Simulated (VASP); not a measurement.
# Li in VASP: further runs, part 2 of 2

VASP 6.6.1. Earlier steps stand in the parts before.

### Step 3. Single point, PBE

File INCAR:

```
SYSTEM = Li
PREC = Accurate
ENCUT = 520
EDIFF = 1E-7
ISMEAR = 0
SIGMA = 0.1
LREAL = .False.
LASPH = .True.
NELM = 60
ALGO = Normal
ISIF = 2
LWAVE = .False.
LCHARG = .True.
GGA = PE
LELF = .True.
LVHAR = .True.
NBANDS = 8
```

File KPOINTS:

```
Automatic mesh
0
Gamma
  8 6 4
  0 0 0
```

File POSCAR:

```
Li
1.0
    2.7565428814      0.0000000000      0.0000000000
    0.0000000000      2.7186866665      0.0000000000
    0.0000000000      0.0000000000      2.7224663236
Li
1
Direct
    0.0000000000      0.0000000000      0.5000000000
```

Potentials or basis: VASP PAW PBE potentials, release 64 (Li_sv).

Command:

```console
cat potpaw_PBE.64/Li_sv/POTCAR > POTCAR
mpirun -np 1 vasp_std > vasp.out
```

OUTCAR:

```text
SYSTEM = Li
   PREC = Accurate
   ENCUT = 520
   EDIFF = 1E-7
   ISMEAR = 0
   LREAL = .False.
   LASPH = .True.
   NELM = 60
   ISIF = 2
   GGA = PE

 ion  position               nearest neighbor table
   1  0.000  0.000  0.500-

  LATTYP: Found a simple orthorhombic cell.
 ALAT       =     2.7186866665
 B/A-ratio  =     1.0013902511
 C/A-ratio  =     1.0139244494

  Lattice vectors:

 A1 = (   0.0000000000,   2.7186866665,   0.0000000000)
 A2 = (   0.0000000000,   0.0000000000,   2.7224663236)
 A3 = (   2.7565428814,   0.0000000000,   0.0000000000)

Analysis of symmetry for initial positions (statically):
=====================================================================
 Subroutine PRICEL returns:
 Original cell was already a primitive cell.

 Routine SETGRP: Setting up the symmetry group for a
 simple orthorhombic supercell.

 Subroutine GETGRP returns: Found  8 space group operations
 (whereof  8 operations were pure point group operations)
 out of a pool of  8 trial point group operations.

The static configuration has the point symmetry D_2h.

Analysis of symmetry for dynamics (positions and initial velocities):
[... 164 lines left out ...]

 k-point     1 :       0.0000    0.0000    0.0000
  band No.  band energies     occupation
      1     -46.2157      2.00000
      2      -2.9111      2.00000
      3      12.2234      0.00000
      4      12.6497      0.00000
      5      12.6979      0.00000
      6      14.7410      0.00000
      7      15.0665      0.00000
      8      21.0717      0.00000
[... 243 lines left out ...]
 k-point    24 :       0.3750    0.0000    0.2500
  band No.  band energies     occupation
      1     -46.1889      2.00000
      2       0.0877      2.00000
      3       4.3002      0.00000
      4       9.7614      0.00000
      5      13.4631      0.00000
      6      15.8332      0.00000
      7      20.9257      0.00000
      8      23.0400      0.00000

 [... further k-points ...]

------------------------ aborting loop because EDIFF is reached ----------------------------------------

  FORCE on cell =-STRESS in cart. coord.  units (eV):
  Direction    XX          YY          ZZ          XY          YZ          ZX
  --------------------------------------------------------------------------------------
  -------------------------------------------------------------------------------------
  Total       -0.0225840     -0.0062923      0.0126778      0.0000000      0.0000000      0.0000000
  in kB       -1.7734733     -0.4941208      0.9955617      0.0000000      0.0000000      0.0000000
  external PRESSURE =      -0.4240108 kB  Pullay stress =       0.0000000 kB

 VOLUME and BASIS-vectors are now :
 -----------------------------------------------------------------------------
  energy-cutoff  :      520.00
  volume of cell :       20.40
      direct lattice vectors                 reciprocal lattice vectors
     2.756542881  0.000000000  0.000000000     0.362773243  0.000000000  0.000000000
     0.000000000  2.718686667  0.000000000     0.000000000  0.367824660  0.000000000
     0.000000000  0.000000000  2.722466324     0.000000000  0.000000000  0.367314002

 POSITION                                       TOTAL-FORCE (eV/Angst)
 -----------------------------------------------------------------------------------
      0.00000      0.00000      1.36123         0.000000      0.000000      0.000000
 -----------------------------------------------------------------------------------
    total drift:                                0.000000      0.000000     -0.000000

  FREE ENERGIE OF THE ION-ELECTRON SYSTEM (eV)
  ---------------------------------------------------
  free  energy   TOTEN  =        -1.7845136140 eV

  energy  without entropy=       -1.7816930827  energy(sigma->0) =       -1.78310335
```

OSZICAR:

```text
N       E                     dE             d eps       ncg     rms          rms(c)
DAV:   1     0.309849600750E+01    0.30985E+01   -0.15693E+03   976   0.287E+02
DAV:   2    -0.162170459294E+01   -0.47202E+01   -0.46088E+01  1352   0.290E+01
DAV:   3    -0.178107830099E+01   -0.15937E+00   -0.15937E+00  1144   0.781E+00
DAV:   4    -0.178738574632E+01   -0.63074E-02   -0.63074E-02  1448   0.795E-01
DAV:   5    -0.178739809828E+01   -0.12352E-04   -0.12352E-04  1120   0.375E-02    0.277E-01
DAV:   6    -0.178555845998E+01    0.18396E-02   -0.46845E-04  1528   0.831E-02    0.160E-01
DAV:   7    -0.178452001031E+01    0.10384E-02   -0.12265E-03  1448   0.128E-01    0.393E-02
DAV:   8    -0.178451343276E+01    0.65776E-05   -0.13350E-05  1064   0.258E-02    0.152E-03
DAV:   9    -0.178451364220E+01   -0.20944E-06   -0.12338E-06  1344   0.901E-03    0.786E-04
DAV:  10    -0.178451361400E+01    0.28198E-07   -0.95096E-08  1056   0.192E-03
   1 F= -.17845136E+01 E0= -.17831033E+01  d E =-.282053E-02
```

It took 4.6 s on 1 thread of Intel Xeon Platinum 8559C (Emerald Rapids), shared host; peak memory 0.12 GiB.

Results:

```
Free energy            : -1.7845 eV
Band gap on the k mesh : zero (an odd number of electrons rules out a gap without spin polarisation)
```

Caveat: the k points lie up to 0.58 Å⁻¹ apart, too coarse for converged energies and pressures of a metal; the cutoff is under 1.25 times the usual one of these potentials, so pressure, stress and relaxed cells hold a basis-set (Pulay) error.

### Step 4. Relaxation of cell and atoms, PBE

File INCAR:

```
  PREC = Accurate
  ENCUT = 600
  EDIFF = 1E-7
  ISMEAR = 0
  SIGMA = 0.1
  LREAL = False
  LASPH = True
  NELM = 100
  ALGO = Fast
  ISIF = 3
  LWAVE = False
  LCHARG = False
  GGA = PE
  IBRION = 2
  NSW = 90
  EDIFFG = -0.04
```

File KPOINTS:

```
regular mesh
0
Gamma
  6 6 6
```

File POSCAR:

```
Li
1.0
    2.7325652905      0.0000000000      0.0000000000
    0.0000000000      2.7325652905      0.0000000000
    0.0000000000      0.0000000000      2.7325652905
Li
1
Direct
    0.0000000000      0.0000000000      0.0000000000
```

Command:

```console
cat potpaw_PBE.64/Li_sv/POTCAR > POTCAR
mpirun -np 1 vasp_std > vasp.out
```

Wall time 3 s (1 thread of Intel Xeon Platinum 8559C (Emerald Rapids), shared host); peak memory 0.12 GiB.

Results (log left out):

| Item | Value |
| --- | --- |
| Free energy | -1.7798 eV |
| Pressure after relaxing | -0.2 GPa |
| Band gap on the k mesh | zero (an odd number of electrons rules out a gap without spin polarisation) |

Final structure:
```
Li
1.0
     2.73257    0.00000    0.00000
     0.00000    2.73257    0.00000
     0.00000    0.00000    2.73257
Li
1
Direct
  0.00000 0.00000 0.00000
```

Levels at points of the mesh, in eV from the Fermi level:
```csv
k point,band 1,band 2,band 3,band 4,band 5
"(0.00, 0.00, 0.00)",-46.90,-3.60,11.84,11.84,11.84
"(0.50, 0.00, 0.00)",-46.88,-0.82,1.91,14.76,14.76
"(0.50, 0.50, 0.00)",-46.86,3.05,3.05,5.58,8.22
"(0.50, 0.50, 0.50)",-46.84,6.56,6.56,6.56,10.01
```

Caveat: the k points lie up to 0.38 Å⁻¹ apart in the final cell, too coarse for converged energies and pressures of a metal; the cutoff is under 1.25 times the usual one of these potentials, so pressure, stress and relaxed cells hold a basis-set (Pulay) error.

### Step 5. Single point, PBE

File INCAR:

```
SYSTEM = Li
PREC = Accurate
ENCUT = 520
EDIFF = 1E-6
ISMEAR = 0
SIGMA = 0.2
LREAL = .False.
LASPH = .True.
NELM = 60
ALGO = Fast
ISIF = 2
LWAVE = .False.
LCHARG = .False.
GGA = PE
NBANDS = 14
```

File KPOINTS:

```
regular mesh
0
Gamma
  8 4 4
  0 0 0
```

File POSCAR:

```
Li
1.0
    0.0000000000     -2.7325652905      0.0000000000
   -5.4651305810      0.0000000000      0.0000000000
    0.0000000000      0.0000000000     -5.4651305810
Li
4
Direct
    0.0000000000      0.0000000000      0.0000000000
    0.0000000000      0.0000000000      0.5000000000
    0.0000000000      0.5000000000      0.0000000000
    0.0000000000      0.5000000000      0.5000000000
```

Potentials or basis: VASP PAW PBE potentials, release 64 (Li_sv).

Command:

```console
cat potpaw_PBE.64/Li_sv/POTCAR > POTCAR
mpirun -np 1 vasp_std > vasp.out
```

OUTCAR:

```text
SYSTEM = Li
   PREC = Accurate
   ENCUT = 520
   EDIFF = 1E-6
   ISMEAR = 0
   LREAL = .False.
   LASPH = .True.
   NELM = 60
   ISIF = 2
   GGA = PE

 ion  position               nearest neighbor table
   1  0.000  0.000  0.000-
   2  0.000  0.000  0.500-
   3  0.000  0.500  0.000-
   4  0.000  0.500  0.500-

  LATTYP: Found a simple tetragonal cell.
 ALAT       =     5.4651305810
 C/A-ratio  =     0.5000000000

[... 617 lines left out ...]

  FORCE on cell =-STRESS in cart. coord.  units (eV):
  Direction    XX          YY          ZZ          XY          YZ          ZX
  --------------------------------------------------------------------------------------
  -------------------------------------------------------------------------------------
  Total        0.0101866      0.0127195      0.0101866      0.0000000      0.0000000      0.0000000
  in kB        0.1999716      0.2496954      0.1999716      0.0000000      0.0000000      0.0000000
  external PRESSURE =       0.2165462 kB  Pullay stress =       0.0000000 kB

 VOLUME and BASIS-vectors are now :
 -----------------------------------------------------------------------------
  energy-cutoff  :      520.00
  volume of cell :       81.62
      direct lattice vectors                 reciprocal lattice vectors
     0.000000000 -2.732565291  0.000000000     0.000000000 -0.365956489  0.000000000
    -5.465130581  0.000000000  0.000000000    -0.182978245  0.000000000  0.000000000
     0.000000000  0.000000000 -5.465130581     0.000000000  0.000000000 -0.182978245

 POSITION                                       TOTAL-FORCE (eV/Angst)
 -----------------------------------------------------------------------------------
      0.00000      0.00000      0.00000         0.000000      0.000000     -0.000000
      0.00000      0.00000     -2.73257         0.000000      0.000000      0.000000
     -2.73257      0.00000      0.00000        -0.000000     -0.000000     -0.000000
     -2.73257      0.00000     -2.73257        -0.000000      0.000000      0.000000
 -----------------------------------------------------------------------------------
    total drift:                               -0.000000      0.000000     -0.000000

  FREE ENERGIE OF THE ION-ELECTRON SYSTEM (eV)
  ---------------------------------------------------
  free  energy   TOTEN  =        -7.1557525505 eV

  energy  without entropy=       -7.1053083740  energy(sigma->0) =       -7.13053046
```

OSZICAR:

```text
N       E                     dE             d eps       ncg     rms          rms(c)
DAV:   1     0.445892455828E+02    0.44589E+02   -0.49452E+03   840   0.821E+02
DAV:   2     0.378070063619E+01   -0.40809E+02   -0.39376E+02   984   0.193E+02
DAV:   3    -0.687943629555E+01   -0.10660E+02   -0.10456E+02  1620   0.462E+01
DAV:   4    -0.715179972257E+01   -0.27236E+00   -0.27211E+00  1084   0.136E+01
DAV:   5    -0.716699642143E+01   -0.15197E-01   -0.15196E-01  1342   0.215E+00    0.554E-01
RMM:   6    -0.715974512519E+01    0.72513E-02   -0.23572E-03  1124   0.376E-01    0.338E-01
RMM:   7    -0.715545014122E+01    0.42950E-02   -0.57289E-03  1162   0.457E-01    0.604E-02
RMM:   8    -0.715566347878E+01   -0.21334E-03   -0.20294E-03  1354   0.262E-01    0.123E-02
RMM:   9    -0.715573165090E+01   -0.68172E-04   -0.58109E-04  1386   0.133E-01    0.134E-02
RMM:  10    -0.715575329000E+01   -0.21639E-04   -0.14537E-04  1365   0.621E-02    0.272E-02
RMM:  11    -0.715575654185E+01   -0.32519E-05   -0.38357E-05  1273   0.343E-02    0.294E-02
RMM:  12    -0.715575233456E+01    0.42073E-05   -0.66570E-06  1015   0.138E-02    0.195E-02
RMM:  13    -0.715575255055E+01   -0.21599E-06   -0.19395E-06   924   0.824E-03
   1 F= -.71557526E+01 E0= -.71305305E+01  d E =-.504442E-01
```

It took 19 s on 1 thread of Intel Xeon Platinum 8559C (Emerald Rapids), shared host; peak memory 0.17 GiB.

Results:

```yaml
Free_energy: -7.1558 eV
Band_gap_on_the_k_mesh: zero (bands 6 and 7 overlap by 3.83 eV)
```

Caveat: the cutoff is under 1.25 times the usual one of these potentials, so pressure, stress and relaxed cells hold a basis-set (Pulay) error.

### Step 6. Summary

| task | cell | k mesh | cutoff (eV) | smearing | gap on the mesh (eV) |
| --- | --- | --- | --- | --- | --- |
| single point | a = 2.733 Å, 1 atom, atomic positions A | 6 × 6 × 6 | 520 | gaussian 0.1 eV | none |
| single point | a = 2.757, b = 2.719, c = 2.722 Å, 1 atom, atomic positions A | 8 × 6 × 4 | 520 | gaussian 0.1 eV | none |
| relaxation of cell and atoms | relaxed from a = 2.733 Å, 1 atom, atomic positions A | 6 × 6 × 6 | 600 | gaussian 0.1 eV | none |
| single point | a = 2.733, b = 5.465, c = 5.465 Å, 4 atoms, atomic positions B | 8 × 4 × 4 | 520 | gaussian 0.2 eV | none |

Alike in all rows: level PBE; potentials or basis VASP PAW PBE potentials, release 64 (Li_sv); no spin polarisation.

Caveats: some runs use coarse meshes; the cutoff is under 1.25 times the usual one of these potentials, so pressure, stress and relaxed cells hold a basis-set (Pulay) error.

Total energies depend on the potentials used, so only differences within one code and one set of settings carry meaning.
